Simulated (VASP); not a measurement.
# Sn (Fd-3m) in VASP: notebook, part 2 of 2

VASP 6.6.1.

## 3. Vibrations by perturbation theory, PBE (37.65 Å³/atom)

This run uses another cell than the first one, of 37.65 Å³/atom.

INCAR reads:

```
SYSTEM = Sn
PREC = Accurate
ENCUT = 520
EDIFF = 1E-8
ISMEAR = -1
SIGMA = 0.15
LREAL = .False.
LASPH = .True.
NELM = 80
ALGO = Normal
ISIF = 2
LWAVE = .False.
LCHARG = .False.
GGA = PE
IBRION = 8
NSW = 1
```

KPOINTS reads:

```
regular mesh
0
Gamma
  12 12 12
  0 0 0
```

POSCAR reads:

```
Sn
1.0
    0.0000000000      3.3515187112      3.3515187112
    3.3515187112      0.0000000000      3.3515187112
    3.3515187112      3.3515187112      0.0000000000
Sn
2
Direct
    0.5000000000      0.5000000000      0.5000000000
    0.7500000000      0.7500000000      0.7500000000
```

Potentials or basis: VASP PAW PBE potentials, release 64 (Sn_d).

Launch:

```bash
$ cat potpaw_PBE.64/Sn_d/POTCAR > POTCAR
$ mpirun -np 1 vasp_std > vasp.out
```

OUTCAR:

```text
SYSTEM = Sn
   PREC = Accurate
   ENCUT = 520
   EDIFF = 1E-8
   ISMEAR = -1
   LREAL = .False.
   LASPH = .True.
   NELM = 80
   ISIF = 2
   GGA = PE
   IBRION = 8
   NSW = 1

 ion  position               nearest neighbor table
   1  0.500  0.500  0.500-   2 2.90   2 2.90   2 2.90   2 2.90
   2  0.750  0.750  0.750-   1 2.90   1 2.90   1 2.90   1 2.90

  LATTYP: Found a face centered cubic cell.
 ALAT       =     6.7030374224

  Lattice vectors:

 A1 = (   0.0000000000,   3.3515187112,   3.3515187112)
 A2 = (   3.3515187112,   0.0000000000,   3.3515187112)
 A3 = (   3.3515187112,   3.3515187112,   0.0000000000)

Analysis of symmetry for initial positions (statically):
=====================================================================
 Subroutine PRICEL returns:
 Original cell was already a primitive cell.

[... 729 lines left out ...]

 INTERNAL STRAIN TENSOR  FOR ION    1  DIRECTION 1   (eV/Angst):
 -----------------------------------------------------------------------------
    -0.00585  0.00000  0.00000
     0.00000  0.00383  6.34601
     0.00000  6.34601  0.00383

 INTERNAL STRAIN TENSOR FOR ION    2 for displacements in x,y,z  (eV/Angst):
          X           Y           Z          XY          YZ          ZX
  --------------------------------------------------------------------------------
  x     0.00000     0.00000     0.00000     0.00000    -6.34601     0.00000
  y     0.00000    -0.00000     0.00000     0.00000     0.00000    -6.34601
  z     0.00000     0.00000     0.00000    -6.34601     0.00000     0.00000

 SECOND DERIVATIVES (NOT SYMMETRIZED)
 ------------------------------------
               1X          1Y          1Z          2X          2Y          2Z
  1X    -6.207209    0.000000    0.000000    6.207209    0.000000    0.000000
  1Y     0.000000   -6.207209    0.000000    0.000000    6.207209    0.000000
  1Z     0.000000    0.000000   -6.207209    0.000000    0.000000    6.207209
  2X     6.207209    0.000000    0.000000   -6.207209    0.000000    0.000000
  2Y     0.000000    6.207209    0.000000    0.000000   -6.207209    0.000000
  2Z     0.000000    0.000000    6.207209    0.000000    0.000000   -6.207209

 Eigenvectors and eigenvalues of the dynamical matrix
 ----------------------------------------------------

   1 f  =    5.055572 THz    31.765093 2PiTHz  168.635717 cm-1    20.908155 meV
             X         Y         Z           dx          dy          dz
      3.351519  3.351519  3.351519     0.000000   -0.707107    0.000000
      5.027278  5.027278  5.027278     0.000000    0.707107    0.000000
[... 21 lines left out ...]
   6 f  =    0.000000 THz     0.000000 2PiTHz    0.000000 cm-1     0.000000 meV
             X         Y         Z           dx          dy          dz
      3.351519  3.351519  3.351519     0.000000    0.000000    0.707107
      5.027278  5.027278  5.027278     0.000000    0.000000    0.707107

--------------------------------------------------------------------------------------------------------

 ELASTIC MODULI CONTR FROM IONIC RELAXATION (kBar)
 Direction    XX          YY          ZZ          XY          YZ          ZX
 --------------------------------------------------------------------------------
 XX          -0.0000      0.0000      0.0000      0.0000      0.0000      0.0000
 YY           0.0000     -0.0000      0.0000      0.0000      0.0000     -0.0000
 ZZ           0.0000      0.0000     -0.0000      0.0000      0.0000      0.0000
 XY           0.0000      0.0000      0.0000   -138.0578      0.0000      0.0000
 YZ           0.0000      0.0000      0.0000      0.0000   -138.0578      0.0000
 ZX           0.0000     -0.0000      0.0000      0.0000      0.0000   -138.0578
 --------------------------------------------------------------------------------
```

OSZICAR:

```text
N       E                     dE             d eps       ncg     rms          rms(c)
DAV:   1     0.207414884722E+03    0.20741E+03   -0.15426E+04  2592   0.217E+03
DAV:   2     0.119676058073E+02   -0.19545E+03   -0.19305E+03  2594   0.436E+02
DAV:   3    -0.712567032844E+01   -0.19093E+02   -0.18981E+02  2882   0.146E+02
DAV:   4    -0.771670173300E+01   -0.59103E+00   -0.59009E+00  2930   0.283E+01
[... 25 lines left out ...]
RMM:   8    -0.220694014552E+00    0.25659E-05   -0.32828E-07 18597   0.158E-03    0.133E-04
RMM:   9    -0.220693282270E+00    0.73228E-06   -0.23755E-07 18577   0.626E-04    0.611E-05
RMM:  10    -0.220693563549E+00   -0.28128E-06   -0.11579E-07 19300   0.253E-04    0.138E-05
RMM:  11    -0.220693564570E+00   -0.10213E-08   -0.79748E-09 19287   0.116E-04    0.499E-06
 Linear response finished
```

stdout:

```text
POSCAR found type information on POSCAR Sn
 POSCAR found :  1 types and       2 ions
 scaLAPACK will be used
 LDA part: xc-table for (Slater+PW92), standard interpolation
 POSCAR, INCAR and KPOINTS ok, starting setup
 FFT: planning ... GRIDC
 FFT: planning ... GRID_SOFT
 FFT: planning ... GRID
 WAVECAR not read
 entering main loop
 Linear response reoptimize wavefunctions to high precision
 Linear response DOF=           1
 Linear response progress:
 first order change of Fermi-energy   0.81761E-04
 force on displaced ion       1 direction 1 :  -6.207   0.000   0.000
 Linear response finished
```

It took 13 min on 1 thread of Intel Xeon 8259CL, shared host; peak memory 0.8 GiB.

Results:

```
Highest phonon frequency at Γ : 169 cm⁻¹
```

Phonon frequencies in cm⁻¹ (negative: imaginary):
```
              q point        frequencies
(0.000, 0.000, 0.000)  0 0 0 169 169 169
```

Caveat: spin-orbit coupling is left out, which moves the levels of the heavy elements.

## 4. Vibrations by perturbation theory, PBE

This run uses another cell than the first one, of 34.38 Å³/atom.

INCAR reads:

```
SYSTEM = Sn
ALGO = Fast
EDIFF = 1E-8
ENCUT = 520
GGA = PE
IBRION = 8
ISIF = 2
ISMEAR = -1
LASPH = .TRUE.
LCHARG = .FALSE.
LREAL = .FALSE.
LWAVE = .FALSE.
NELM = 100
NSW = 1
PREC = Accurate
SIGMA = 0.15
```

KPOINTS reads:

```
k-points
0
G
  12 12 12
  0 0 0
```

POSCAR reads:

```
Sn
1.0
    0.0000000000      3.2516290463      3.2516290463
    3.2516290463      0.0000000000      3.2516290463
    3.2516290463      3.2516290463      0.0000000000
Sn
2
Direct
    0.5000000000      0.5000000000      0.5000000000
    0.7500000000      0.7500000000      0.7500000000
```

Potentials or basis: VASP PAW PBE potentials, release 64 (Sn_d).

Launch:

```bash
$ cat potpaw_PBE.64/Sn_d/POTCAR > POTCAR
$ mpirun -np 1 vasp_std > vasp.out
```

OUTCAR:

```text
SYSTEM = Sn
   EDIFF = 1E-8
   ENCUT = 520
   GGA = PE
   IBRION = 8
   ISIF = 2
   ISMEAR = -1
   LASPH = .TRUE.
   LREAL = .FALSE.
   NELM = 100
   NSW = 1
   PREC = Accurate

 ion  position               nearest neighbor table
   1  0.500  0.500  0.500-   2 2.82   2 2.82   2 2.82   2 2.82
   2  0.750  0.750  0.750-   1 2.82   1 2.82   1 2.82   1 2.82

  LATTYP: Found a face centered cubic cell.
 ALAT       =     6.5032580926

  Lattice vectors:

 A1 = (   0.0000000000,   3.2516290463,   3.2516290463)
 A2 = (   3.2516290463,   0.0000000000,   3.2516290463)
 A3 = (   3.2516290463,   3.2516290463,   0.0000000000)

Analysis of symmetry for initial positions (statically):
=====================================================================
 Subroutine PRICEL returns:
 Original cell was already a primitive cell.

[... 731 lines left out ...]

 INTERNAL STRAIN TENSOR  FOR ION    1  DIRECTION 1   (eV/Angst):
 -----------------------------------------------------------------------------
    -0.00749  0.00000  0.00000
     0.00000  0.00477  9.16257
     0.00000  9.16257  0.00477

 INTERNAL STRAIN TENSOR FOR ION    2 for displacements in x,y,z  (eV/Angst):
          X           Y           Z          XY          YZ          ZX
  --------------------------------------------------------------------------------
  x    -0.00000    -0.00000    -0.00000     0.00000    -9.16257     0.00000
  y    -0.00000    -0.00000    -0.00000     0.00000     0.00000    -9.16257
  z    -0.00000    -0.00000    -0.00000    -9.16257     0.00000     0.00000

 SECOND DERIVATIVES (NOT SYMMETRIZED)
 ------------------------------------
               1X          1Y          1Z          2X          2Y          2Z
  1X    -7.882322    0.000000    0.000000    7.882322    0.000000    0.000000
  1Y     0.000000   -7.882322    0.000000    0.000000    7.882322    0.000000
  1Z     0.000000    0.000000   -7.882322    0.000000    0.000000    7.882322
  2X     7.882322    0.000000    0.000000   -7.882322    0.000000    0.000000
  2Y     0.000000    7.882322    0.000000    0.000000   -7.882322    0.000000
  2Z     0.000000    0.000000    7.882322    0.000000    0.000000   -7.882322

 Eigenvectors and eigenvalues of the dynamical matrix
 ----------------------------------------------------

   1 f  =    5.697039 THz    35.795549 2PiTHz  190.032752 cm-1    23.561048 meV
             X         Y         Z           dx          dy          dz
      3.251629  3.251629  3.251629     0.000000   -0.707107    0.000000
      4.877444  4.877444  4.877444     0.000000    0.707107    0.000000
[... 21 lines left out ...]
   6 f  =    0.000000 THz     0.000000 2PiTHz    0.000000 cm-1     0.000000 meV
             X         Y         Z           dx          dy          dz
      3.251629  3.251629  3.251629     0.000000    0.000000    0.707107
      4.877444  4.877444  4.877444     0.000000    0.000000    0.707107

--------------------------------------------------------------------------------------------------------

 ELASTIC MODULI CONTR FROM IONIC RELAXATION (kBar)
 Direction    XX          YY          ZZ          XY          YZ          ZX
 --------------------------------------------------------------------------------
 XX          -0.0000     -0.0000     -0.0000     -0.0000     -0.0000     -0.0000
 YY          -0.0000     -0.0000     -0.0000     -0.0000     -0.0000     -0.0000
 ZZ          -0.0000     -0.0000     -0.0000     -0.0000     -0.0000     -0.0000
 XY          -0.0000     -0.0000     -0.0000   -248.1752      0.0000      0.0000
 YZ          -0.0000     -0.0000     -0.0000      0.0000   -248.1752      0.0000
 ZX          -0.0000     -0.0000     -0.0000      0.0000      0.0000   -248.1752
 --------------------------------------------------------------------------------
```

stdout:

```text
POSCAR found type information on POSCAR Sn
 POSCAR found :  1 types and       2 ions
 scaLAPACK will be used
 LDA part: xc-table for (Slater+PW92), standard interpolation
 POSCAR, INCAR and KPOINTS ok, starting setup
 FFT: planning ... GRIDC
 FFT: planning ... GRID_SOFT
 FFT: planning ... GRID
 WAVECAR not read
 entering main loop
 num prob  num prob  num prob  num prob  num prob RMM:  17    -0.765683220051E+01   -0.82277E-08   -0.15558E-08  1637   0.103E-03
 Linear response reoptimize wavefunctions to high precision
 Linear response DOF=           1
 Linear response progress:
 first order change of Fermi-energy   0.79128E-04
 force on displaced ion       1 direction 1 :  -7.882   0.000   0.000
 Linear response finished
```

Wall time 6.8 min (1 thread of AMD EPYC 9R45 (Zen 5), shared host); peak memory 0.71 GiB.

What came out:

| Quantity | Value |
| --- | --- |
| Highest phonon frequency at Γ | 190 cm⁻¹ |

Phonon frequencies in cm⁻¹ (negative: imaginary):
```
              q point        frequencies
(0.000, 0.000, 0.000)  0 0 0 190 190 190
```

Caveat: the cell stands under pressure or tension, which shifts response properties; spin-orbit coupling is left out, which moves the levels of the heavy elements.

## 5. Vibrations by perturbation theory, PBE (36.17 Å³/atom)

This run uses another cell than the first one, of 36.17 Å³/atom.

INCAR reads:

```
  PREC = Accurate
  ENCUT = 520
  EDIFF = 1E-8
  ISMEAR = -1
  SIGMA = 0.15
  LREAL = False
  LASPH = True
  NELM = 60
  ALGO = Normal
  ISIF = 2
  LWAVE = False
  LCHARG = False
  GGA = PE
  IBRION = 8
  NSW = 1
```

KPOINTS reads:

```
Automatic mesh
0
Gamma
  12 12 12
```

POSCAR reads:

```
Sn
1.0
    0.0000000000      3.3071225074      3.3071225074
    3.3071225074      0.0000000000      3.3071225074
    3.3071225074      3.3071225074      0.0000000000
Sn
2
Direct
    0.5000000000      0.5000000000      0.5000000000
    0.7500000000      0.7500000000      0.7500000000
```

Potentials or basis: VASP PAW PBE potentials, release 64 (Sn_d).

Launch:

```bash
$ cat potpaw_PBE.64/Sn_d/POTCAR > POTCAR
$ mpirun -np 1 vasp_std > vasp.out
```

OUTCAR:

```text
PREC = Accurate
   ENCUT = 520
   EDIFF = 1E-8
   ISMEAR = -1
   LREAL = False
   LASPH = True
   NELM = 60
   ISIF = 2
   GGA = PE
   IBRION = 8
   NSW = 1

 ion  position               nearest neighbor table
   1  0.500  0.500  0.500-   2 2.86   2 2.86   2 2.86   2 2.86
   2  0.750  0.750  0.750-   1 2.86   1 2.86   1 2.86   1 2.86

  LATTYP: Found a face centered cubic cell.
 ALAT       =     6.6142450148

  Lattice vectors:

 A1 = (   0.0000000000,   3.3071225074,   3.3071225074)
[... 754 lines left out ...]
  1X    -6.882230    0.000000    0.000000    6.882230    0.000000    0.000000
  1Y     0.000000   -6.882230    0.000000    0.000000    6.882230    0.000000
  1Z     0.000000    0.000000   -6.882230    0.000000    0.000000    6.882230
  2X     6.882230    0.000000    0.000000   -6.882230    0.000000    0.000000
  2Y     0.000000    6.882230    0.000000    0.000000   -6.882230    0.000000
  2Z     0.000000    0.000000    6.882230    0.000000    0.000000   -6.882230

 Eigenvectors and eigenvalues of the dynamical matrix
 ----------------------------------------------------

   1 f  =    5.323370 THz    33.447721 2PiTHz  177.568512 cm-1    22.015680 meV
             X         Y         Z           dx          dy          dz
      3.307123  3.307123  3.307123     0.000000   -0.707107    0.000000
      4.960684  4.960684  4.960684     0.000000    0.707107    0.000000
[... 21 lines left out ...]
   6 f  =    0.000000 THz     0.000000 2PiTHz    0.000000 cm-1     0.000000 meV
             X         Y         Z           dx          dy          dz
      3.307123  3.307123  3.307123     0.000000    0.000000    0.707107
      4.960684  4.960684  4.960684     0.000000    0.000000    0.707107

--------------------------------------------------------------------------------------------------------

 ELASTIC MODULI CONTR FROM IONIC RELAXATION (kBar)
 Direction    XX          YY          ZZ          XY          YZ          ZX
 --------------------------------------------------------------------------------
 XX          -0.0000     -0.0000     -0.0000     -0.0000      0.0000     -0.0000
 YY          -0.0000     -0.0000     -0.0000     -0.0000     -0.0000      0.0000
 ZZ          -0.0000     -0.0000     -0.0000      0.0000     -0.0000     -0.0000
 XY          -0.0000     -0.0000      0.0000   -181.5337      0.0000      0.0000
 YZ           0.0000     -0.0000     -0.0000      0.0000   -181.5337      0.0000
 ZX          -0.0000      0.0000     -0.0000      0.0000      0.0000   -181.5337
 --------------------------------------------------------------------------------
```

It took 7.5 min on 1 thread of AMD EPYC 9R45 (Zen 5), shared host; peak memory 0.73 GiB.

What came out:

```yaml
Highest_phonon_frequency_at_Γ: 178 cm⁻¹
```

Phonon frequencies in cm⁻¹ (negative: imaginary):
| q point | frequencies |
| --- | --- |
| (0.000, 0.000, 0.000) | 0 0 0 178 178 178 |

Caveat: spin-orbit coupling is left out, which moves the levels of the heavy elements.
